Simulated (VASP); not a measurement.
Here is a VASP 6.6.1 calculation.

Contents of INCAR:

```
SYSTEM = Ca32HO31
ALGO = Normal
EDIFF = 1E-6
ENCUT = 520
GGA = PS
GGA_COMPAT = .False.
ISIF = 2
ISMEAR = -1
ISPIN = 2
ISYM = -1
KPAR = 1
LASPH = .True.
LCHARG = .True.
LELF = .True.
LORBIT = 11
LREAL = Auto
LVHAR = .True.
LWAVE = .False.
MAGMOM = 0 0 0 0 0 0 0 0 0 0 0 0 0 0 0 0 0 0 0 0 0 0 0 0 0 0 0 0 0 0 0 0.286 0 0 0 0.286 0 0 0 0.286 0 0.286 0 0.286 0 0 0 0 0 0 0.286 0.286 0 0 0 0 0 0 0 0 0 0 0 0
NBANDS = 296
NELECT = 508.0
NELM = 200
PREC = Accurate
SIGMA = 0.05
```

Contents of KPOINTS:

```
explicit points
1
Reciprocal
  0.25000000   0.25000000   0.25000000 1
```

POSCAR

```
Ca32HO31
1.0
    9.5352000000      0.0000000000      0.0000000000
    0.0000000000      9.5352000000      0.0000000000
    0.0000000000      0.0000000000      9.5352000000
O H Ca
31 1 32
Direct
    0.2496620000      0.0004590000      0.9994920000
    0.2496150000      0.0003960000      0.4995790000
    0.2497050000      0.5005230000      0.9996210000
    0.7497000000      0.0004470000      0.9994900000
    0.7495680000      0.0004600000      0.4995510000
    0.7496770000      0.5004410000      0.9994710000
    0.7496150000      0.5003980000      0.4994740000
    0.9999820000      0.2510970000      0.9995880000
    0.0004780000      0.2516990000      0.5001170000
    0.0000090000      0.7501750000      0.9996200000
    0.0012120000      0.7486670000      0.4995270000
    0.4989810000      0.2510260000      0.9994090000
    0.4974660000      0.2525820000      0.4995280000
    0.4990040000      0.7502700000      0.9994800000
    0.4984040000      0.7496440000      0.4990640000
    0.0002740000      0.0006680000      0.2499610000
    0.0004090000      0.0005430000      0.7490080000
    0.0007730000      0.5010210000      0.2506350000
    0.0021070000      0.5005400000      0.7475060000
    0.4994170000      0.0004120000      0.2498060000
    0.4994000000      0.0003760000      0.7489840000
    0.4980230000      0.5004200000      0.2511810000
    0.4989050000      0.4999980000      0.7483070000
    0.2502480000      0.2513250000      0.2508500000
    0.2496800000      0.2525260000      0.7476790000
    0.2496520000      0.7483220000      0.2516620000
    0.2491600000      0.7493630000      0.7486650000
    0.7497210000      0.2506300000      0.2501670000
    0.7496400000      0.2507520000      0.7491690000
    0.7495810000      0.7498940000      0.2499950000
    0.7496760000      0.7499250000      0.7492100000
    0.2494310000      0.5004010000      0.4998710000
    0.9992960000      0.0004180000      0.9996560000
    0.9980630000      0.0003800000      0.4995830000
    0.9979890000      0.5002780000      0.9995730000
    0.9899540000      0.5002870000      0.4994690000
    0.4999420000      0.0003370000      0.9996050000
    0.5012930000      0.0003380000      0.4997040000
    0.5012100000      0.5003930000      0.9996630000
    0.5091990000      0.5004110000      0.4998230000
    0.2496160000      0.2488200000      0.9995320000
    0.2495600000      0.2408450000      0.4994410000
    0.2496900000      0.7520420000      0.9995000000
    0.2498530000      0.7599640000      0.4996120000
    0.7496540000      0.2500550000      0.9994900000
    0.7497210000      0.2488130000      0.4994920000
    0.7496770000      0.7508290000      0.9996970000
    0.7496670000      0.7520350000      0.4994940000
    0.2495390000      0.0005150000      0.2480310000
    0.2495570000      0.0002950000      0.7511270000
    0.2495540000      0.5003690000      0.2399640000
    0.2497150000      0.5005000000      0.7593220000
    0.7496430000      0.0005570000      0.2491630000
    0.7496170000      0.0003870000      0.7500070000
    0.7495390000      0.5003990000      0.2480480000
    0.7494450000      0.5005680000      0.7512070000
    0.0001370000      0.2509730000      0.2501020000
    0.9996140000      0.2503750000      0.7495060000
    0.9996360000      0.7503430000      0.2495220000
    0.9995770000      0.7504030000      0.7495920000
    0.4995970000      0.2503960000      0.2494850000
    0.4996580000      0.2503080000      0.7496170000
    0.4996780000      0.7504950000      0.2495070000
    0.4991220000      0.7499090000      0.7490170000
```

Potentials or basis: VASP PAW PBE potentials, release 64 (O, H, Ca_sv).

Run with:

```bash
$ cat potpaw_PBE.64/O/POTCAR potpaw_PBE.64/H/POTCAR potpaw_PBE.64/Ca_sv/POTCAR > POTCAR
$ mpirun -np 4 vasp_std > vasp.out
```

(1) Estimate the largest force.

(2) Estimate the net moment.

Answers

(1) 0.035 eV/Å.

(2) 0.00 μB per cell.

Caveat: the cell carries a net charge on a neutralising background, which shifts energy and pressure; the PAW data sets were made with another functional, which shifts forces and pressure a little.

The PBEsol single point behind this (64 atoms in its input) took 8.4 min on 4 MPI ranks of Intel Xeon Platinum 8488C (Sapphire Rapids). The host was shared with other jobs, which can slow a run.
